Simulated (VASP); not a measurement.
# CuP (Fm-3m) in VASP: single point with LDA+U

Aim: the single point of CuP with LDA+U.

Everything below comes from runs of VASP 6.6.1. Logs are shortened: lines on timing, memory, paths and dates and some standing lists are left out, and cuts for length are marked.

## (1) The cell of the first run

The structure is cubic, space group Fm-3m (No. 225). Conventional cell: a = 4.739 Å, b = 4.739 Å, c = 4.739 Å, α = 90.00°, β = 90.00°, γ = 90.00°. Within 3.1 Å of Cu (site symmetry m-3m) lie 6 P at 2.37 Å. P (site symmetry m-3m) has 6 Cu at 2.37 Å within 3.1 Å.

## (2) Single point, LDA+U, collinear spin, zero start

INCAR reads:

```
SYSTEM = CuP
  PREC = Accurate
  ENCUT = 600
  EDIFF = 1E-6
  ISMEAR = -1
  SIGMA = 0.0179
  LREAL = .FALSE.
  LASPH = .TRUE.
  NELM = 200
  ALGO = Normal
  ISIF = 2
  LWAVE = .FALSE.
  LCHARG = .FALSE.
  ISPIN = 2
  MAGMOM = 0 0
  LORBIT = 11
  LMAXMIX = 4
  LDAU = .TRUE.
  LDAUTYPE = 2
  LDAUL = 2 -1
  LDAUU = 2.09 0
  LDAUJ = 0 0
  LDAUPRINT = 1
  GGA = CA
  NBANDS = 19
  GGA_COMPAT = .FALSE.
```

KPOINTS reads:

```
regular mesh
0
G
  6 6 6
  0 0 0
```

POSCAR reads:

```
CuP
1.0
    0.0000000000      2.3697422306      2.3697422306
    2.3697422306      0.0000000000      2.3697422306
    2.3697422306      2.3697422306      0.0000000000
Cu P
1 1
Direct
    0.0000000000      0.0000000000      0.0000000000
    0.5000000000      0.5000000000      0.5000000000
```

Potentials or basis: VASP PAW LDA potentials, release 64 (Cu, P).

On the command line:

```bash
> cat potpaw_LDA.64/Cu/POTCAR potpaw_LDA.64/P/POTCAR > POTCAR
> mpirun -np 1 vasp_std > vasp.out
```

OUTCAR:

```text
SYSTEM = CuP
   PREC = Accurate
   ENCUT = 600
   EDIFF = 1E-6
   ISMEAR = -1
   LREAL = .FALSE.
   LASPH = .TRUE.
   NELM = 200
   ISIF = 2
   ISPIN = 2
   LORBIT = 11
   GGA = CA

 ion  position               nearest neighbor table
   1  0.000  0.000  0.000-   2 2.37   2 2.37   2 2.37   2 2.37   2 2.37   2 2.37
   2  0.500  0.500  0.500-   1 2.37   1 2.37   1 2.37   1 2.37   1 2.37   1 2.37

  LATTYP: Found a face centered cubic cell.
 ALAT       =     4.7394844612

  Lattice vectors:

 A1 = (   0.0000000000,   2.3697422306,   2.3697422306)
 A2 = (   2.3697422306,   0.0000000000,   2.3697422306)
 A3 = (   2.3697422306,   2.3697422306,   0.0000000000)

Analysis of symmetry for initial positions (statically):
=====================================================================
 Subroutine PRICEL returns:
 Original cell was already a primitive cell.

 Routine SETGRP: Setting up the symmetry group for a
 face centered cubic supercell.

 Subroutine GETGRP returns: Found 48 space group operations
 (whereof 48 operations were pure point group operations)
 out of a pool of 48 trial point group operations.

The static configuration has the point symmetry O_h .

Analysis of symmetry for dynamics (positions and initial velocities):
=====================================================================
 Subroutine PRICEL returns:
 Original cell was already a primitive cell.

 Routine SETGRP: Setting up the symmetry group for a
 face centered cubic supercell.

 Subroutine GETGRP returns: Found 48 space group operations
 (whereof 48 operations were pure point group operations)
 out of a pool of 48 trial point group operations.

The dynamic configuration has the point symmetry O_h .

Analysis of structural, dynamic, and magnetic symmetry:
=====================================================================
 Subroutine PRICEL returns:
 Original cell was already a primitive cell.

 Routine SETGRP: Setting up the symmetry group for a
 face centered cubic supercell.

 Subroutine GETGRP returns: Found 48 space group operations
 (whereof 48 operations were pure point group operations)
 out of a pool of 48 trial point group operations.

The overall configuration has the point symmetry O_h .

 Subroutine INISYM returns: Found 48 space group operations
 (whereof 48 operations are pure point group operations),
 and found     1 'primitive' translations

----------------------------------------------------------------------------------------

                                     Primitive cell

  volume of cell :      26.6154

  direct lattice vectors                    reciprocal lattice vectors
     0.000000000  2.369742231  2.369742231    -0.210993413  0.210993413  0.210993413
     2.369742231  0.000000000  2.369742231     0.210993413 -0.210993413  0.210993413
     2.369742231  2.369742231  0.000000000     0.210993413  0.210993413 -0.210993413

  length of vectors
     3.351321602  3.351321602  3.351321602     0.365451311  0.365451311  0.365451311

  position of ions in fractional coordinates (direct lattice)
     0.000000000  0.000000000  0.000000000
     0.500000000  0.500000000  0.500000000

  ion indices of the primitive-cell ions
   primitive index   ion index
                 1           1
                 2           2

----------------------------------------------------------------------------------------

 KPOINTS: regular mesh

Automatic generation of k-mesh.
 Grid dimensions read from file:
 generate k-points for:    6    6    6

 Generating k-lattice:

  Cartesian coordinates                     Fractional coordinates (reciprocal lattice)
    -0.035165569  0.035165569  0.035165569     0.166666667  0.000000000  0.000000000
     0.035165569 -0.035165569  0.035165569     0.000000000  0.166666667  0.000000000
     0.035165569  0.035165569 -0.035165569     0.000000000  0.000000000  0.166666667

  Length of vectors
     0.060908552  0.060908552  0.060908552

  Shift w.r.t. Gamma in fractional coordinates (k-lattice)
     0.000000000  0.000000000  0.000000000

 Subroutine IBZKPT returns following result:
 ===========================================

 Found     16 irreducible k-points:

 Following reciprocal coordinates:
            Coordinates               Weight
  0.000000  0.000000  0.000000      1.000000
  0.166667  0.000000  0.000000      8.000000
  0.333333  0.000000  0.000000      8.000000
  0.500000  0.000000  0.000000      4.000000
  0.166667  0.166667  0.000000      6.000000
  0.333333  0.166667  0.000000     24.000000
[... 8 lines left out ...]
 -0.333333  0.333333  0.166667     24.000000
 -0.333333  0.500000  0.166667     12.000000
   k-points           NKPTS =     16   k-points in BZ     NKDIM =     16   number of bands    NBANDS=     19
   number of dos      NEDOS =    301   number of ions     NIONS =      2
   total plane-waves  NPLWV =  21952
   dimension x,y,z NGX =    28 NGY =   28 NGZ =   28
   dimension x,y,z NGXF=    56 NGYF=   56 NGZF=   56
   ions per type =               1   1
   NGX,Y,Z   is equivalent  to a cutoff of  13.89, 13.89, 13.89 a.u.
   NGXF,Y,Z  is equivalent  to a cutoff of  27.78, 27.78, 27.78 a.u.
 SYSTEM =  CuP
   PREC   = accura    normal or accurate (medium, high low for compatibility)
   ISTART =      0    job   : 0-new  1-cont  2-samecut
   ICHARG =      2    charge: 1-file 2-atom 10-const
   ISPIN  =      2    spin polarized calculation?
   LNONCOLLINEAR =      F non collinear calculations
   LSORBIT =      F    spin-orbit coupling
   LASPH  =      T    aspherical Exc in radial PAW
   ENCUT  =  600.0 eV  44.10 Ry    6.64 a.u.   6.69  6.69  6.69*2*pi/ulx,y,z
   NELM   =    200;   NELMIN=  2; NELMDL= -5     # of ELM steps
   EDIFF  = 0.1E-05   stopping-criterion for ELM
   LREAL  =      F    real-space projection
   EDIFFG = 0.1E-04   stopping-criterion for IOM
   NSW    =      0    number of steps for IOM
   IBRION =     -1    ionic relax: 0-MD 1-quasi-New 2-CG
   NFREE  =      0    steps in history (QN), initial steepest desc. (CG)
   ISIF   =      2    stress and relaxation
   ISYM   =      2    0-nonsym 1-usesym 2-fastsym
   POTIM  = 0.5000    time-step for ionic-motion
   TEBEG  =    0.0;   TEEND  =   0.0 temperature during run
   PSTRESS=    0.0 pullay stress
   NELECT =      16.0000    total number of electrons
   NUPDOWN=      -1.0000    fix difference up-down
   EMIN   =  10.00;   EMAX   =-10.00  energy-range for DOS
   EFERMI =   0.00;   METHOD = LEGACY
   ISMEAR =    -1;   SIGMA  =   0.02  broadening in eV -4-tet -1-fermi 0-gaus
   EFERMI_NEDOS =   21; number of points for ismear=-14 and -15
   IALGO  =     38    algorithm
   IMIX   =      4    mixing-type and parameters
     AMIX     =   0.40;   BMIX     =  1.00
     AMIX_MAG =   1.60;   BMIX_MAG =  1.00
  volume/ion in A,a.u.               =      13.31        89.80
  Fermi-wavevector in a.u.,A,eV,Ry     =   1.381668  2.610974 25.973612  1.909007
  Thomas-Fermi vector in A             =   2.506431
   LORBIT       =     11    0 simple, 1 ext, 2 COOP (PROOUT), +10 PAW based schemes
 LDA+U is selected, type is set to LDAUTYPE =  2
   angular momentum for each species LDAUL =     2   -1
   U (eV)           for each species LDAUU =   2.1  0.0
   J (eV)           for each species LDAUJ =   0.0  0.0
   GGA     = CA    functional components
   LHFCALC =     F    Hartree Fock is set to
   AEXX    =    0.0000 exact exchange contribution
   IVDW    =     0    specifies the selected vdW correction
   LEPSILON=     F    determine dielectric tensor
   LRPA    =     F    only Hartree local field effects (RPA)
 spin polarized calculation
  energy-cutoff  :      600.00
  volume of cell :       26.62
 maximum number of plane-waves:       911
   NGX = 13   NGY = 13   NGZ = 13

 number of electron      16.0000012 magnetization       0.0000830

atom =   1  type =  1  l = 2

 onsite density matrix

spin component  1

  0.9471 -0.0000 -0.0000  0.0000  0.0000
 -0.0000  0.9471  0.0000 -0.0000  0.0000
 -0.0000  0.0000  0.8900  0.0000  0.0000
  0.0000 -0.0000  0.0000  0.9471 -0.0000
  0.0000  0.0000  0.0000 -0.0000  0.8900

spin component  2

  0.9471 -0.0000 -0.0000  0.0000  0.0000
 -0.0000  0.9471  0.0000 -0.0000  0.0000
 -0.0000  0.0000  0.8900  0.0000  0.0000
  0.0000 -0.0000  0.0000  0.9471 -0.0000
  0.0000  0.0000  0.0000 -0.0000  0.8900

 occupancies and eigenvectors

  o =  0.8900  v =  0.0000  0.0000  0.0608  0.0000  0.9981  0.0000  0.0000  0.0000  0.0000  0.0000      0.0000  0.0000  0.0000  0.0000  0.0000  0.0000  0.0000  0.0000  0.0000  0.0000
  o =  0.8900  v =  0.0000 -0.0000 -0.9981  0.0000  0.0608  0.0000  0.0000  0.0000  0.0000  0.0000      0.0000  0.0000  0.0000  0.0000  0.0000  0.0000  0.0000  0.0000  0.0000  0.0000
  o =  0.8900  v =  0.0000  0.0000  0.0000  0.0000  0.0000  0.0000  0.0000  0.1568 -0.0000  0.9876      0.0000  0.0000  0.0000  0.0000  0.0000  0.0000  0.0000  0.0000  0.0000  0.0000
  o =  0.8900  v =  0.0000  0.0000  0.0000  0.0000  0.0000  0.0000  0.0000 -0.9876  0.0000  0.1568      0.0000  0.0000  0.0000  0.0000  0.0000  0.0000  0.0000  0.0000  0.0000  0.0000
  o =  0.9471  v =  1.0000  0.0000  0.0000  0.0000  0.0000  0.0000  0.0000  0.0000  0.0000  0.0000      0.0000  0.0000  0.0000  0.0000  0.0000  0.0000  0.0000  0.0000  0.0000  0.0000
  o =  0.9471  v =  0.0000  0.1854 -0.0000  0.9827 -0.0000  0.0000  0.0000  0.0000  0.0000  0.0000      0.0000  0.0000  0.0000  0.0000  0.0000  0.0000  0.0000  0.0000  0.0000  0.0000
  o =  0.9471  v =  0.0000  0.9827 -0.0000 -0.1854 -0.0000  0.0000  0.0000  0.0000  0.0000  0.0000      0.0000  0.0000  0.0000  0.0000  0.0000  0.0000  0.0000  0.0000  0.0000  0.0000
  o =  0.9471  v =  0.0000  0.0000  0.0000  0.0000  0.0000  0.0000  0.1857  0.0000  0.9826  0.0000      0.0000  0.0000  0.0000  0.0000  0.0000  0.0000  0.0000  0.0000  0.0000  0.0000
  o =  0.9471  v =  0.0000  0.0000  0.0000  0.0000  0.0000  1.0000  0.0000  0.0000  0.0000  0.0000      0.0000  0.0000  0.0000  0.0000  0.0000  0.0000  0.0000  0.0000  0.0000  0.0000
  o =  0.9471  v =  0.0000  0.0000  0.0000  0.0000  0.0000  0.0000  0.9826 -0.0000 -0.1857 -0.0000      0.0000  0.0000  0.0000  0.0000  0.0000  0.0000  0.0000  0.0000  0.0000  0.0000

 number of electron      16.0000011 magnetization      -0.0001238

 Free energy of the ion-electron system (eV)
  ---------------------------------------------------
  ext. energy  EPLUGINS =         0.00000000
  ---------------------------------------------------
  free energy    TOTEN  =        -9.67262078 eV

  energy without entropy =       -9.66927024  energy(sigma->0) =       -9.67094551

 E-fermi :   8.4970     XC(G=0): -12.0843

 val. band max:        8.4965080268   @ k =   0.5000   0.3333   0.1667
 cond. band min:       8.5567799467   @ k =   0.3333   0.1667   0.0000
 fundamental gap:      0.0602719199
 Fermi energy:         8.4970101463

 spin component 1

 k-point     1 :       0.0000    0.0000    0.0000
  band No.  band energies     occupation
      1      -5.5132      1.00000
      2       3.9627      1.00000
      3       3.9627      1.00000
      4       3.9627      1.00000
      5       3.9932      1.00000
      6       3.9932      1.00000
[... 11 lines left out ...]
     18      22.6290      0.00000
     19      22.6290      0.00000
[... 312 lines left out ...]
      2       2.5800      1.00000
      3       3.1266      1.00000
      4       3.4039      1.00000
      5       4.5962      1.00000
      6       4.9151      1.00000
[... 11 lines left out ...]
     18      31.9902      0.00000
     19      32.2302      0.00000
 Fermi energy:         8.4970101463

 spin component 2

 k-point     1 :       0.0000    0.0000    0.0000
  band No.  band energies     occupation
      1      -5.5132      1.00000
      2       3.9626      1.00000
      3       3.9626      1.00000
      4       3.9626      1.00000
      5       3.9931      1.00000
      6       3.9931      1.00000
[... 11 lines left out ...]
     18      22.6290      0.00000
     19      22.6290      0.00000
[... 313 lines left out ...]
      3       3.1266      1.00000
      4       3.4038      1.00000
      5       4.5962      1.00000
      6       4.9151      1.00000
[... 11 lines left out ...]
     18      31.9901      0.00000
     19      32.2305      0.00000

------------------------ aborting loop because EDIFF is reached ----------------------------------------

  FORCE on cell =-STRESS in cart. coord.  units (eV):
  Direction    XX          YY          ZZ          XY          YZ          ZX
  --------------------------------------------------------------------------------------
  -------------------------------------------------------------------------------------
  Total       -0.1902711     -0.1902711     -0.1902711     -0.0000000     -0.0000000      0.0000000
  in kB      -11.4538103    -11.4538103    -11.4538103     -0.0000000     -0.0000000      0.0000000
  external PRESSURE =     -11.4538103 kB  Pullay stress =       0.0000000 kB

 VOLUME and BASIS-vectors are now :
 -----------------------------------------------------------------------------
  energy-cutoff  :      600.00
  volume of cell :       26.62
      direct lattice vectors                 reciprocal lattice vectors
     0.000000000  2.369742231  2.369742231    -0.210993413  0.210993413  0.210993413
     2.369742231  0.000000000  2.369742231     0.210993413 -0.210993413  0.210993413
     2.369742231  2.369742231  0.000000000     0.210993413  0.210993413 -0.210993413

 POSITION                                       TOTAL-FORCE (eV/Angst)
 -----------------------------------------------------------------------------------
      0.00000      0.00000      0.00000         0.000000      0.000000      0.000000
      2.36974      2.36974      2.36974        -0.000000     -0.000000     -0.000000
 -----------------------------------------------------------------------------------
    total drift:                               -0.000000      0.000000      0.000000

  FREE ENERGIE OF THE ION-ELECTRON SYSTEM (eV)
  ---------------------------------------------------
  free  energy   TOTEN  =        -9.6726207784 eV

  energy  without entropy=       -9.6692702446  energy(sigma->0) =       -9.67094551

 total charge

# of ion       s       p       d       tot
------------------------------------------
    1        0.490   0.461   9.221  10.172
    2        1.080   1.355   0.000   2.435
--------------------------------------------------
tot          1.571   1.815   9.221  12.607

 magnetization (x)

# of ion       s       p       d       tot
------------------------------------------
    1       -0.000  -0.000  -0.000  -0.000
    2       -0.000  -0.000   0.000  -0.000
--------------------------------------------------
tot         -0.000  -0.000  -0.000  -0.000
```

Wall time 16 s (1 thread of Intel Xeon (Emerald Rapids), shared host); peak memory 0.15 GiB.

What came out:

| Quantity | Value |
| --- | --- |
| Free energy | -9.6726 eV |
| Pressure | -1.1 GPa |
| Band gap on the k mesh | zero (filled and empty bands overlap) |
| Net moment | 0.00 μB per cell |
| Valence electrons inside the program's atomic spheres | Cu 10.17; P 2.44 |

Eigenvalues of the final occupation matrices:
```csv
site,spin,trace,eigenvalues
site 1 d,1,4.62,0.89 0.89 0.95 0.95 0.95
site 1 d,2,4.62,0.89 0.89 0.95 0.95 0.95
```

Caveat: the k points lie up to 0.38 Å⁻¹ apart, too coarse for converged energies and pressures of a metal; the U is typed as a test and isn't derived for this compound.

The gap in the log of VASP goes by the Fermi energy; the results here count the filled bands.